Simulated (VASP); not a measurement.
Si3B, 8 atoms in the cell. Symmetry: Pm-3n, No. 223, cubic system. The conventional cell has a = 4.655 Å, b = 4.655 Å, c = 4.655 Å, α = 90.00°, β = 90.00°, γ = 90.00°. Within 3.1 Å of Si (site symmetry -4m2) lie 10 Si at 2.33 to 2.85 Å and 4 B at 2.60 Å. B (site symmetry m-3) has 12 Si at 2.60 Å within 3.4 Å. The cell was generated, and may not be a known phase.

```yaml
Program: VASP 6.6.1
Task: single point
Functional: PBE
Potentials_or_basis: VASP PAW PBE potentials, release 64 (Si, B)
Cutoff: 500 eV
k_mesh: 4 × 4 × 4
Occupations: gaussian, width 0.1 eV
Spin: no spin polarisation
Dipole_correction: no
Further_INCAR_settings: ALGO = Normal; EDIFF = 1e-06; NBANDS = 25
```

Potentials or basis: VASP PAW PBE potentials, release 64 (Si, B).

Launch:

```sh
$ cat potpaw_PBE.64/Si/POTCAR potpaw_PBE.64/B/POTCAR > POTCAR
$ mpirun -np 1 vasp_std > vasp.out
```

Hardware: 1 thread of Intel Xeon 8481C, with other jobs on the host.

Problem. Estimate the wall time of this run.

Solution. Wall time 20 s on 1 thread of Intel Xeon 8481C (shared host), peak memory 0.2 GiB. Counts: scf iterations 12, k points 10.
